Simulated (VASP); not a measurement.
# Ge (Fd-3m) in VASP: further runs

Runs on Ge. Level: r2SCAN. Tasks: single point.

All numbers are computed with VASP 6.6.1; they aren't measurements. Logs are shortened: lines on timing, memory, paths and dates and some standing lists are left out, and cuts for length are marked.

### 1 The cell of the first run

Symmetry: Fd-3m, No. 227, cubic system. The conventional cell has a = 5.949 Å, b = 5.949 Å, c = 5.949 Å, α = 90.00°, β = 90.00°, γ = 90.00°. Within 3.4 Å of Ge (site symmetry -43m) lie 4 Ge at 2.58 Å.

### 2 Single point, r2SCAN

POSCAR reads:

```
Ge
1.0
    0.0000000000      2.9743569226      2.9743569226
    2.9743569226      0.0000000000      2.9743569226
    2.9743569226      2.9743569226      0.0000000000
Ge
2
Direct
    0.0000000000      0.0000000000      0.0000000000
    0.2500000000      0.2500000000      0.2500000000
```

INCAR.step1 reads:

```
PREC     = Accurate       # precision mode
ENCUT    = 520            # plane-wave cutoff, eV
ISMEAR   = 0              # smearing method
SIGMA    = 0.1            # smearing width, eV
LREAL    = F              # projectors in reciprocal space
LASPH    = T              # aspherical terms in the spheres
NELM     = 100            # most SCF steps
NBANDS   = 21             # bands
GGA      = PE             # functional
ALGO     = Normal         # electronic algorithm
EDIFF    = 1E-4           # SCF threshold, eV
LWAVE    = T              # write WAVECAR
LCHARG   = F              # write CHGCAR
```

INCAR.step2 reads:

```
PREC     = Accurate       # precision mode
ENCUT    = 520            # plane-wave cutoff, eV
EDIFF    = 1E-6           # SCF threshold, eV
ISMEAR   = 0              # smearing method
SIGMA    = 0.1            # smearing width, eV
LREAL    = F              # projectors in reciprocal space
LASPH    = T              # aspherical terms in the spheres
NELM     = 100            # most SCF steps
ALGO     = Normal         # electronic algorithm
ISIF     = 2              # what is computed and relaxed
LWAVE    = F              # write WAVECAR
LCHARG   = T              # write CHGCAR
METAGGA  = R2SCAN         # meta-GGA
LMIXTAU  = T            
LELF     = T              # ELF
LVHAR    = T            
NBANDS   = 21             # bands
ISTART   = 1
```

KPOINTS reads:

```
Automatic mesh
0
Gamma
  6 6 6
```

Potentials or basis: VASP PAW PBE potentials, release 64 (Ge_d).

Command:

```sh
$ cat potpaw_PBE.64/Ge_d/POTCAR > POTCAR
$ cp INCAR.step1 INCAR
$ mpirun -np 1 vasp_std > vasp.out
$ cp INCAR.step2 INCAR
$ mpirun -np 1 vasp_std > vasp.out
```

OUTCAR:

```text
PREC = Accurate
   ENCUT = 520
   EDIFF = 1E-6
   ISMEAR = 0
   LREAL = F
   LASPH = T
   NELM = 100
   ISIF = 2
   METAGGA = R2SCAN
   ISTART = 1

 ion  position               nearest neighbor table
   1  0.000  0.000  0.000-   2 2.58   2 2.58   2 2.58   2 2.58
   2  0.250  0.250  0.250-   1 2.58   1 2.58   1 2.58   1 2.58

  LATTYP: Found a face centered cubic cell.
 ALAT       =     5.9487138452

  Lattice vectors:

 A1 = (   0.0000000000,   2.9743569226,   2.9743569226)
 A2 = (   2.9743569226,   0.0000000000,   2.9743569226)
 A3 = (   2.9743569226,   2.9743569226,   0.0000000000)

Analysis of symmetry for initial positions (statically):
=====================================================================
 Subroutine PRICEL returns:
 Original cell was already a primitive cell.

 Routine SETGRP: Setting up the symmetry group for a
 face centered cubic supercell.

 Subroutine GETGRP returns: Found 48 space group operations
 (whereof 24 operations were pure point group operations)
 out of a pool of 48 trial point group operations.

The static configuration has the point symmetry T_d .
 The point group associated with its full space group is O_h .

Analysis of symmetry for dynamics (positions and initial velocities):
=====================================================================
 Subroutine PRICEL returns:
 Original cell was already a primitive cell.

 Routine SETGRP: Setting up the symmetry group for a
 face centered cubic supercell.

 Subroutine GETGRP returns: Found 48 space group operations
 (whereof 24 operations were pure point group operations)
 out of a pool of 48 trial point group operations.

The dynamic configuration has the point symmetry T_d .
 The point group associated with its full space group is O_h .

 Subroutine INISYM returns: Found 48 space group operations
 (whereof 24 operations are pure point group operations),
 and found     1 'primitive' translations

----------------------------------------------------------------------------------------

                                     Primitive cell

  volume of cell :      52.6271

  direct lattice vectors                    reciprocal lattice vectors
     0.000000000  2.974356923  2.974356923    -0.168103564  0.168103564  0.168103564
     2.974356923  0.000000000  2.974356923     0.168103564 -0.168103564  0.168103564
     2.974356923  2.974356923  0.000000000     0.168103564  0.168103564 -0.168103564

  length of vectors
     4.206375899  4.206375899  4.206375899     0.291163914  0.291163914  0.291163914

  position of ions in fractional coordinates (direct lattice)
     0.000000000  0.000000000  0.000000000
     0.250000000  0.250000000  0.250000000

  ion indices of the primitive-cell ions
   primitive index   ion index
                 1           1
                 2           2

----------------------------------------------------------------------------------------

 KPOINTS: Automatic mesh

Automatic generation of k-mesh.
 Grid dimensions read from file:
 generate k-points for:    6    6    6

 Generating k-lattice:

  Cartesian coordinates                     Fractional coordinates (reciprocal lattice)
    -0.028017261  0.028017261  0.028017261     0.166666667  0.000000000  0.000000000
     0.028017261 -0.028017261  0.028017261     0.000000000  0.166666667  0.000000000
     0.028017261  0.028017261 -0.028017261     0.000000000  0.000000000  0.166666667

  Length of vectors
     0.048527319  0.048527319  0.048527319

  Shift w.r.t. Gamma in fractional coordinates (k-lattice)
     0.000000000  0.000000000  0.000000000

 Subroutine IBZKPT returns following result:
 ===========================================

 Found     16 irreducible k-points:

 Following reciprocal coordinates:
            Coordinates               Weight
  0.000000  0.000000  0.000000      1.000000
  0.166667  0.000000  0.000000      8.000000
  0.333333  0.000000  0.000000      8.000000
  0.500000  0.000000  0.000000      4.000000
  0.166667  0.166667  0.000000      6.000000
  0.333333  0.166667  0.000000     24.000000
[... 8 lines left out ...]
 -0.333333  0.333333  0.166667     24.000000
 -0.333333  0.500000  0.166667     12.000000
   k-points           NKPTS =     16   k-points in BZ     NKDIM =     16   number of bands    NBANDS=     21
   number of dos      NEDOS =    301   number of ions     NIONS =      2
   total plane-waves  NPLWV =  32768
   dimension x,y,z NGX =    32 NGY =   32 NGZ =   32
   dimension x,y,z NGXF=    64 NGYF=   64 NGZF=   64
   ions per type =               2
   NGX,Y,Z   is equivalent  to a cutoff of  12.65, 12.65, 12.65 a.u.
   NGXF,Y,Z  is equivalent  to a cutoff of  25.29, 25.29, 25.29 a.u.
 SYSTEM =  unknown system
   PREC   = accura    normal or accurate (medium, high low for compatibility)
   ISTART =      1    job   : 0-new  1-cont  2-samecut
   ICHARG =      0    charge: 1-file 2-atom 10-const
   ISPIN  =      1    spin polarized calculation?
   LNONCOLLINEAR =      F non collinear calculations
   LSORBIT =      F    spin-orbit coupling
   LASPH  =      T    aspherical Exc in radial PAW
   ENCUT  =  520.0 eV  38.22 Ry    6.18 a.u.   7.82  7.82  7.82*2*pi/ulx,y,z
   NELM   =    100;   NELMIN=  2; NELMDL=  0     # of ELM steps
   EDIFF  = 0.1E-05   stopping-criterion for ELM
   LREAL  =      F    real-space projection
   EDIFFG = 0.1E-04   stopping-criterion for IOM
   NSW    =      0    number of steps for IOM
   IBRION =     -1    ionic relax: 0-MD 1-quasi-New 2-CG
   NFREE  =      0    steps in history (QN), initial steepest desc. (CG)
   ISIF   =      2    stress and relaxation
   ISYM   =      2    0-nonsym 1-usesym 2-fastsym
   POTIM  = 0.5000    time-step for ionic-motion
   TEBEG  =    0.0;   TEEND  =   0.0 temperature during run
   PSTRESS=    0.0 pullay stress
   NELECT =      28.0000    total number of electrons
   NUPDOWN=      -1.0000    fix difference up-down
   EMIN   =  10.00;   EMAX   =-10.00  energy-range for DOS
   EFERMI =   0.00;   METHOD = LEGACY
   ISMEAR =     0;   SIGMA  =   0.10  broadening in eV -4-tet -1-fermi 0-gaus
   EFERMI_NEDOS =   21; number of points for ismear=-14 and -15
   IALGO  =     38    algorithm
   IMIX   =      4    mixing-type and parameters
     AMIX     =   0.40;   BMIX     =  1.00
     AMIX_MAG =   1.60;   BMIX_MAG =  1.00
  volume/ion in A,a.u.               =      26.31       177.57
  Fermi-wavevector in a.u.,A,eV,Ry     =   1.326552  2.506821 23.942735  1.759741
  Thomas-Fermi vector in A             =   2.455931
   LORBIT       =      0    0 simple, 1 ext, 2 COOP (PROOUT), +10 PAW based schemes
   METAGGA = R2SCAN    functional components
   LHFCALC =     F    Hartree Fock is set to
   AEXX    =    0.0000 exact exchange contribution
   IVDW    =     0    specifies the selected vdW correction
   LEPSILON=     F    determine dielectric tensor
   LRPA    =     F    only Hartree local field effects (RPA)
 non-spin polarized calculation
 Gauss-broadening in eV      SIGMA  =   0.10
  energy-cutoff  :      520.00
  volume of cell :       52.63
 maximum number of plane-waves:      1435
   NGX = 15   NGY = 15   NGZ = 15

 number of electron      28.0000018 magnetization

 Free energy of the ion-electron system (eV)
  ---------------------------------------------------
  ext. energy  EPLUGINS =         0.00000000
  ---------------------------------------------------
  free energy    TOTEN  =       -27.53440051 eV

  energy without entropy =      -27.53284493  energy(sigma->0) =      -27.53362272

 E-fermi :   3.3939     XC(G=0): -10.0524

 val. band max:        2.9888190282   @ k =   0.1667   0.0000   0.0000
 cond. band min:       3.4282791757   @ k =   0.5000   0.0000   0.0000
 fundamental gap:      0.4394601475
 Fermi energy:         3.3938634814

 k-point     1 :       0.0000    0.0000    0.0000
  band No.  band energies     occupation
      1     -21.8901      2.00000
      2     -21.8901      2.00000
      3     -21.8901      2.00000
      4     -21.8613      2.00000
      5     -21.8613      2.00000
      6     -21.7145      2.00000
[... 13 lines left out ...]
     20      12.9982      0.00000
     21      12.9982      0.00000

 k-point     2 :       0.1667    0.0000    0.0000
  band No.  band energies     occupation
      1     -21.8982      2.00000
      2     -21.8981      2.00000
      3     -21.8870      2.00000
      4     -21.8496      2.00000
      5     -21.8496      2.00000
      6     -21.7267      2.00000
[... 13 lines left out ...]
     20      12.0479      0.00000
     21      12.0479      0.00000

 k-point     3 :       0.3333    0.0000    0.0000
  band No.  band energies     occupation
      1     -21.9057      2.00000
      2     -21.9057      2.00000
      3     -21.8804      2.00000
      4     -21.8360      2.00000
      5     -21.8359      2.00000
      6     -21.7369      2.00000
[... 13 lines left out ...]
     20      12.5470      0.00000
     21      12.5470      0.00000

 k-point     4 :       0.5000    0.0000    0.0000
  band No.  band energies     occupation
      1     -21.9077      2.00000
      2     -21.9077      2.00000
      3     -21.8770      2.00000
      4     -21.8318      2.00000
      5     -21.8317      2.00000
      6     -21.7394      2.00000
[... 13 lines left out ...]
     20      13.6485      0.00000
     21      14.5190      0.00000

 k-point     5 :       0.1667    0.1667    0.0000
  band No.  band energies     occupation
      1     -21.8971      2.00000
      2     -21.8971      2.00000
      3     -21.8948      2.00000
      4     -21.8505      2.00000
      5     -21.8362      2.00000
      6     -21.7498      2.00000
[... 13 lines left out ...]
     20      11.8260      0.00000
     21      13.4558      0.00000

 k-point     6 :       0.3333    0.1667    0.0000
  band No.  band energies     occupation
      1     -21.9108      2.00000
      2     -21.9046      2.00000
      3     -21.8814      2.00000
      4     -21.8362      2.00000
      5     -21.8183      2.00000
      6     -21.7674      2.00000
[... 13 lines left out ...]
     20      13.1589      0.00000
     21      13.7746      0.00000

 k-point     7 :       0.5000    0.1667    0.0000
  band No.  band energies     occupation
      1     -21.9190      2.00000
      2     -21.9102      2.00000
      3     -21.8647      2.00000
      4     -21.8228      2.00000
      5     -21.8172      2.00000
      6     -21.7644      2.00000
[... 13 lines left out ...]
     20      14.0717      0.00000
     21      14.5550      0.00000
[... 99 lines left out ...]
      1     -21.9267      2.00000
      2     -21.9152      2.00000
      3     -21.8496      2.00000
      4     -21.8005      2.00000
      5     -21.7962      2.00000
      6     -21.7869      2.00000
[... 13 lines left out ...]
     20      12.5522      0.00000
     21      16.3713      0.00000

 k-point    13 :       0.5000    0.5000    0.0000
  band No.  band energies     occupation
      1     -21.9149      2.00000
      2     -21.9149      2.00000
      3     -21.8502      2.00000
      4     -21.8502      2.00000
      5     -21.7820      2.00000
      6     -21.7820      2.00000
[... 13 lines left out ...]
     20      14.2916      0.00000
     21      16.1216      0.00000

 k-point    14 :       0.5000    0.3333    0.1667
  band No.  band energies     occupation
      1     -21.9181      2.00000
      2     -21.9155      2.00000
      3     -21.8612      2.00000
      4     -21.8217      2.00000
      5     -21.7987      2.00000
      6     -21.7865      2.00000
[... 13 lines left out ...]
     20      13.1356      0.00000
     21      15.4229      0.00000

 k-point    15 :      -0.3333    0.3333    0.1667
  band No.  band energies     occupation
      1     -21.9250      2.00000
      2     -21.9178      2.00000
      3     -21.8454      2.00000
      4     -21.8090      2.00000
      5     -21.7941      2.00000
      6     -21.7884      2.00000
[... 13 lines left out ...]
     20      14.8229      0.00000
     21      14.9702      0.00000

 k-point    16 :      -0.3333    0.5000    0.1667
  band No.  band energies     occupation
      1     -21.9219      2.00000
      2     -21.9219      2.00000
      3     -21.8304      2.00000
      4     -21.8304      2.00000
      5     -21.7844      2.00000
      6     -21.7844      2.00000
[... 13 lines left out ...]
     20      13.9397      0.00000
     21      16.0831      0.00000

------------------------ aborting loop because EDIFF is reached ----------------------------------------

  FORCE on cell =-STRESS in cart. coord.  units (eV):
  Direction    XX          YY          ZZ          XY          YZ          ZX
  --------------------------------------------------------------------------------------
  -------------------------------------------------------------------------------------
  Total       -2.3099737     -2.3099737     -2.3099737      0.0000000      0.0000000      0.0000000
  in kB      -70.3247776    -70.3247776    -70.3247776      0.0000000      0.0000000      0.0000000
  external PRESSURE =     -70.3247776 kB  Pullay stress =       0.0000000 kB

 VOLUME and BASIS-vectors are now :
 -----------------------------------------------------------------------------
  energy-cutoff  :      520.00
  volume of cell :       52.63
      direct lattice vectors                 reciprocal lattice vectors
     0.000000000  2.974356923  2.974356923    -0.168103564  0.168103564  0.168103564
     2.974356923  0.000000000  2.974356923     0.168103564 -0.168103564  0.168103564
     2.974356923  2.974356923  0.000000000     0.168103564  0.168103564 -0.168103564

 POSITION                                       TOTAL-FORCE (eV/Angst)
 -----------------------------------------------------------------------------------
      0.00000      0.00000      0.00000         0.000000      0.000000      0.000000
      1.48718      1.48718      1.48718        -0.000000      0.000000     -0.000000
 -----------------------------------------------------------------------------------
    total drift:                               -0.000000      0.000000      0.000000

  FREE ENERGIE OF THE ION-ELECTRON SYSTEM (eV)
  ---------------------------------------------------
  free  energy   TOTEN  =       -27.5344005068 eV

  energy  without entropy=      -27.5328449314  energy(sigma->0) =      -27.53362272
```

Wall time 48 s (1 thread of Intel Xeon 6975P-C, shared host); peak memory 0.18 GiB.

Results:

```
Free energy            : -27.5344 eV
Pressure               : -7.0 GPa
Band gap on the k mesh : zero (band 14 reaches 3.44 eV, above the bottom of band 15 at 3.43 eV)
```

Caveat: the PAW data sets were made with another functional, which shifts forces and pressure a little.

[end of part 1 of 2]
